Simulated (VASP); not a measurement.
# B16P16H (a cell with a defect) in VASP: notebook, part 2 of 3

VASP 6.6.1. Earlier steps stand in the parts before.

## Step 3: Single point, PBE

File INCAR:

```
  ALGO = Normal
  EDIFF = 1E-6
  ENCUT = 420
  GGA = PE
  GGA_COMPAT = False
  ISIF = 2
  ISMEAR = 0
  LASPH = True
  LCHARG = False
  LREAL = Auto
  LWAVE = False
  NBANDS = 86
  NELECT = 130.0
  NELM = 120
  PREC = Accurate
  SIGMA = 0.01
```

File KPOINTS:

```
Automatic mesh
0
Gamma
  1 1 1
  0.25 0.25 0.25
```

File POSCAR:

```
B16P16H
1.0
   -4.5480984000      4.5480984000     -4.5480984000
    4.5480984000      4.5480984000      4.5480984000
    4.5480984000     -4.5480984000     -4.5480984000
B P H
16 16 1
Direct
    0.0016244143      0.0014253907     -0.0003820021
   -0.0012211708      0.2486225042      0.7495417367
   -0.0012574032      0.4985773258      0.4995494494
    0.0017433867      0.7486710994      0.2524676838
    0.2488232260     -0.0014723890      0.7495526545
    0.2500252001      0.2497947384      0.5007044248
    0.2488842185      0.4985696857      0.2495550282
    0.2480274734      0.7488109186     -0.0002805514
    0.4987533992     -0.0014812424      0.4995852219
    0.4988210457      0.2485982258      0.2495544953
    0.4959732320      0.4957478013     -0.0003458636
    0.4960875877      0.7487476251      0.7468155614
    0.7489313964      0.0015113464      0.2524489444
    0.7490132953      0.2478259297     -0.0002925515
    0.7489438661      0.4957834484      0.7467687150
    0.7490209243      0.7487905848      0.4987058705
   -0.0012870977     -0.0015079043      0.7489387177
   -0.0003425965      0.2491766958      0.5001043043
   -0.0012127070      0.4980157716      0.2494677756
   -0.0077725276      0.7486552021     -0.0004153334
    0.2493608804     -0.0005921713      0.5001013963
    0.2493882025      0.2491124552      0.2503569197
    0.2483498451      0.4987747834     -0.0004080611
    0.2483539316      0.7486082802      0.7496996083
    0.4982851140     -0.0014776560      0.2495228304
    0.4990085994      0.2480872948     -0.0004027610
    0.5058774143      0.5056265323      0.7565854234
    0.4990444749      0.7486278977      0.4990990603
    0.7489056647     -0.0079000771     -0.0003742660
    0.7488394616      0.2480921582      0.7496933413
    0.7488610743      0.4988170480      0.4990986709
    0.7489048086      0.7486387336      0.2428472355
    0.7485024689      0.7485752190      0.9993241219
```

Potentials or basis: VASP PAW PBE potentials, release 64 (B, P, H).

On the command line:

```sh
$ cat potpaw_PBE.64/B/POTCAR potpaw_PBE.64/P/POTCAR potpaw_PBE.64/H/POTCAR > POTCAR
$ mpirun -np 1 vasp_std > vasp.out
```

OUTCAR:

```text
EDIFF = 1E-6
   ENCUT = 420
   GGA = PE
   ISIF = 2
   ISMEAR = 0
   LASPH = True
   LREAL = Auto
   NELECT = 130.0
   NELM = 120
   PREC = Accurate

 ion  position               nearest neighbor table
   1  0.002  0.001  1.000-  22 1.96  17 1.96  29 1.97  20 1.97
   2  0.999  0.249  0.750-  30 1.97  17 1.97  18 1.97  23 1.97
   3  0.999  0.499  0.500-  31 1.97  18 1.97  19 1.97  24 1.97
   4  0.002  0.749  0.252-  21 1.96  19 1.96  32 1.97  20 1.97
   5  0.249  0.999  0.750-  24 1.97  17 1.97  21 1.97  26 1.97
   6  0.250  0.250  0.501-  22 1.97  18 1.97  21 1.97  27 2.02
[... 11 lines left out ...]
  18  1.000  0.249  0.500-  13 1.96   3 1.97   2 1.97   6 1.97
  19  0.999  0.498  0.249-   4 1.96   7 1.97  14 1.97   3 1.97
  20  0.992  0.749  1.000-  33 1.92   1 1.97  15 1.97   4 1.97   8 2.01
  21  0.249  0.999  0.500-   4 1.96   9 1.97   5 1.97   6 1.97
  22  0.249  0.249  0.250-   1 1.96  10 1.97   7 1.97   6 1.97
  23  0.248  0.499  1.000-  11 1.96   7 1.97   2 1.97   8 1.97
  24  0.248  0.749  0.750-  12 1.96   5 1.97   3 1.97   8 1.97
  25  0.498  0.999  0.250-  13 1.96  10 1.97   9 1.97   8 1.97
  26  0.499  0.248  1.000-  11 1.96  10 1.97   5 1.97  14 1.97
  27  0.506  0.506  0.757-  33 1.91  15 1.97  12 1.97  11 1.97   6 2.02
  28  0.499  0.749  0.499-  12 1.96   9 1.97   7 1.97  16 1.97
  29  0.749  0.992  1.000-  33 1.92   1 1.97  12 1.97  13 1.97  14 2.01
  30  0.749  0.248  0.750-  15 1.96   2 1.97   9 1.97  14 1.97
  31  0.749  0.499  0.499-  15 1.96   3 1.97  10 1.97  16 1.97
  32  0.749  0.749  0.243-  33 1.92   4 1.97  13 1.97  11 1.97  16 2.01
  33  0.749  0.749  0.999-  27 1.91  29 1.92  32 1.92  20 1.92

  LATTYP: Found a body centered cubic cell.
 ALAT       =     9.0961968000

  Lattice vectors:

 A1 = (  -4.5480984000,   4.5480984000,  -4.5480984000)
 A2 = (   4.5480984000,   4.5480984000,   4.5480984000)
 A3 = (   4.5480984000,  -4.5480984000,  -4.5480984000)

Analysis of symmetry for initial positions (statically):
=====================================================================
 Subroutine PRICEL returns:
 Original cell was already a primitive cell.

 Routine SETGRP: Setting up the symmetry group for a
 body centered cubic supercell.

 Subroutine GETGRP returns: Found  1 space group operations
 (whereof  1 operations were pure point group operations)
 out of a pool of 48 trial point group operations.

The static configuration has the point symmetry C_1 .

Analysis of symmetry for dynamics (positions and initial velocities):
=====================================================================
 Subroutine PRICEL returns:
 Original cell was already a primitive cell.

 Routine SETGRP: Setting up the symmetry group for a
 body centered cubic supercell.

 Subroutine GETGRP returns: Found  1 space group operations
 (whereof  1 operations were pure point group operations)
 out of a pool of 48 trial point group operations.

The dynamic configuration has the point symmetry C_1 .

 Subroutine INISYM returns: Found  1 space group operations
 (whereof  1 operations are pure point group operations),
 and found     1 'primitive' translations

[... 104 lines left out ...]
     0.250000000  0.250000000  0.250000000

 Subroutine IBZKPT returns following result:
 ===========================================

 Found      1 irreducible k-points:

 Following reciprocal coordinates:
            Coordinates               Weight
  0.250000  0.250000  0.250000      2.000000
   k-points           NKPTS =      1   k-points in BZ     NKDIM =      1   number of bands    NBANDS=     86
   number of dos      NEDOS =    301   number of ions     NIONS =     33
   total plane-waves  NPLWV = 157464
   dimension x,y,z NGX =    54 NGY =   54 NGZ =   54
   dimension x,y,z NGXF=   108 NGYF=  108 NGZF=  108
   ions per type =              16  16   1
   NGX,Y,Z   is equivalent  to a cutoff of  11.40, 11.40, 11.40 a.u.
   NGXF,Y,Z  is equivalent  to a cutoff of  22.79, 22.79, 22.79 a.u.
 SYSTEM =  unknown system
   PREC   = accura    normal or accurate (medium, high low for compatibility)
   ISTART =      0    job   : 0-new  1-cont  2-samecut
   ICHARG =      2    charge: 1-file 2-atom 10-const
   ISPIN  =      1    spin polarized calculation?
   LNONCOLLINEAR =      F non collinear calculations
   LSORBIT =      F    spin-orbit coupling
   LASPH  =      T    aspherical Exc in radial PAW
   ENCUT  =  420.0 eV  30.87 Ry    5.56 a.u.  13.16 13.16 13.16*2*pi/ulx,y,z
   NELM   =    120;   NELMIN=  2; NELMDL= -5     # of ELM steps
   EDIFF  = 0.1E-05   stopping-criterion for ELM
   LREAL  =      T    real-space projection
   EDIFFG = 0.1E-04   stopping-criterion for IOM
   NSW    =      0    number of steps for IOM
   IBRION =     -1    ionic relax: 0-MD 1-quasi-New 2-CG
   NFREE  =      0    steps in history (QN), initial steepest desc. (CG)
   ISIF   =      2    stress and relaxation
   ISYM   =      2    0-nonsym 1-usesym 2-fastsym
   POTIM  = 0.5000    time-step for ionic-motion
   TEBEG  =    0.0;   TEEND  =   0.0 temperature during run
   PSTRESS=    0.0 pullay stress
   NELECT =     130.0000    total number of electrons
   NUPDOWN=      -1.0000    fix difference up-down
   EMIN   =  10.00;   EMAX   =-10.00  energy-range for DOS
   EFERMI =   0.00;   METHOD = LEGACY
   ISMEAR =     0;   SIGMA  =   0.01  broadening in eV -4-tet -1-fermi 0-gaus
   EFERMI_NEDOS =   21; number of points for ismear=-14 and -15
   IALGO  =     38    algorithm
   IMIX   =      4    mixing-type and parameters
     AMIX     =   0.40;   BMIX     =  1.00
     AMIX_MAG =   1.60;   BMIX_MAG =  1.00
  volume/ion in A,a.u.               =      11.40        76.95
  Fermi-wavevector in a.u.,A,eV,Ry     =   1.148699  2.170726 17.953003  1.319509
  Thomas-Fermi vector in A             =   2.285372
   LORBIT       =      0    0 simple, 1 ext, 2 COOP (PROOUT), +10 PAW based schemes
   GGA     = PE    functional components
   LHFCALC =     F    Hartree Fock is set to
   AEXX    =    0.0000 exact exchange contribution
   IVDW    =     0    specifies the selected vdW correction
   LEPSILON=     F    determine dielectric tensor
   LRPA    =     F    only Hartree local field effects (RPA)
 non-spin polarized calculation
 Gauss-broadening in eV      SIGMA  =   0.01
  energy-cutoff  :      420.00
  volume of cell :      376.31
 maximum number of plane-waves:      7416
 NGX is ok and might be reduce to    54
   NGX = 27   NGY = 27   NGZ = 27

 number of electron     129.9999987 magnetization

 Free energy of the ion-electron system (eV)
  ---------------------------------------------------
  ext. energy  EPLUGINS =         0.00000000
  ---------------------------------------------------
  free energy    TOTEN  =      -197.93502775 eV

  energy without entropy =     -197.93502775  energy(sigma->0) =     -197.93502775

 E-fermi :   7.5416     XC(G=0): -10.9355

 val. band max:        7.4565494707   @ k =   0.2500   0.2500   0.2500
 cond. band min:       9.8551882951   @ k =   0.2500   0.2500   0.2500
 fundamental gap:      2.3986388244
 Fermi energy:         7.5416126479

 k-point     1 :       0.2500    0.2500    0.2500
  band No.  band energies     occupation
      1      -7.1158      2.00000
      2      -6.9467      2.00000
      3      -6.9465      2.00000
      4      -6.9461      2.00000
      5      -4.6426      2.00000
      6      -4.3925      2.00000
[... 69 lines left out ...]
     76       9.9807      0.00000
     77      11.1572      0.00000
 [bands above 77 left out]

------------------------ aborting loop because EDIFF is reached ----------------------------------------

  FORCE on cell =-STRESS in cart. coord.  units (eV):
  Direction    XX          YY          ZZ          XY          YZ          ZX
  --------------------------------------------------------------------------------------
  -------------------------------------------------------------------------------------
  Total       13.1816509     13.1787018     13.1839871      0.0065080     -0.0032554      0.0218831
  in kB       56.1217031     56.1091470     56.1316493      0.0277082     -0.0138600      0.0931686
  external PRESSURE =      56.1208331 kB  Pullay stress =       0.0000000 kB

 VOLUME and BASIS-vectors are now :
 -----------------------------------------------------------------------------
  energy-cutoff  :      420.00
  volume of cell :      376.31
      direct lattice vectors                 reciprocal lattice vectors
    -4.548098400  4.548098400 -4.548098400     0.000000000  0.109936056 -0.109936056
     4.548098400  4.548098400  4.548098400     0.109936056  0.109936056  0.000000000
     4.548098400 -4.548098400 -4.548098400     0.109936056  0.000000000 -0.109936056

 POSITION                                       TOTAL-FORCE (eV/Angst)
 -----------------------------------------------------------------------------------
      4.54546     -4.53249     -4.54727        -0.001001      0.002143     -0.001399
     -0.00280      2.26431     -6.82077        -0.005091      0.008034     -0.008570
     -0.00280      4.53796     -4.54680        -0.004729      0.010070     -0.009847
      4.54535      2.26471      2.24885        -0.004016      0.004737      0.015134
      6.81877      2.26404      0.00069         0.007227      0.010935      0.004070
      2.27620     -0.00402     -2.27830         0.000993     -0.004186     -0.002025
[... 25 lines left out ...]
      1.10328      5.70648     -1.10570        -0.003968      0.007403      0.010963
      4.54536      2.26383     -4.54469        -0.002896     -0.001808     -0.010464
 -----------------------------------------------------------------------------------
    total drift:                               -0.000520     -0.003534     -0.000633

  FREE ENERGIE OF THE ION-ELECTRON SYSTEM (eV)
  ---------------------------------------------------
  free  energy   TOTEN  =      -197.9350277507 eV

  energy  without entropy=     -197.9350277507  energy(sigma->0) =     -197.93502775
```

Run time: 71 s. Hardware: 1 thread of Intel Xeon 8481C, shared host; peak memory 0.39 GiB.

What came out:

- Free energy: -197.9350 eV
- Largest force: 0.025 eV/Å

Forces in eV/Å, atoms in the order of the input:
```
B   -0.001  0.002 -0.001
B   -0.005  0.008 -0.009
B   -0.005  0.010 -0.010
B   -0.004  0.005  0.015
B    0.007  0.011  0.004
B    0.001 -0.004 -0.002
B    0.007  0.000 -0.004
B   -0.013 -0.009  0.003
B    0.003  0.012  0.001
B    0.006  0.001 -0.007
B   -0.004  0.016 -0.001
B   -0.003  0.000 -0.004
B   -0.009  0.001 -0.001
B   -0.006 -0.006  0.010
B    0.011  0.002  0.002
B   -0.007 -0.012  0.007
P    0.007  0.002 -0.007
P    0.008 -0.008  0.006
P    0.006 -0.001 -0.001
P    0.013 -0.013  0.004
P   -0.004 -0.007 -0.009
P   -0.007  0.007  0.011
P    0.004  0.001  0.005
P    0.003 -0.006 -0.002
P    0.002  0.001  0.000
P   -0.001  0.002  0.001
P    0.009  0.004 -0.005
P   -0.003 -0.001  0.000
P   -0.011 -0.019 -0.013
P    0.004 -0.005 -0.001
P   -0.001  0.000  0.004
P   -0.004  0.007  0.011
H   -0.003 -0.002 -0.010
```

Levels at points of the mesh, in eV from the Fermi level:
| k point | band 61 | band 62 | band 63 | band 64 | band 65 | band 66 | band 67 | band 68 | band 69 | band 70 |
| --- | --- | --- | --- | --- | --- | --- | --- | --- | --- | --- |
| (0.25, 0.25, 0.25) | -1.28 | -1.18 | -1.18 | -1.18 | -0.09 | 2.31 | 2.31 | 2.31 | 2.33 | 2.33 |

Caveat: the k points lie up to 0.98 Å⁻¹ apart, too coarse for converged energies, forces and pressures; the cell carries a net charge on a neutralising background, which shifts energy and pressure; the cell is charged against a uniform background, so pressure and absolute levels hang on convention.

[end of part 2 of 3]
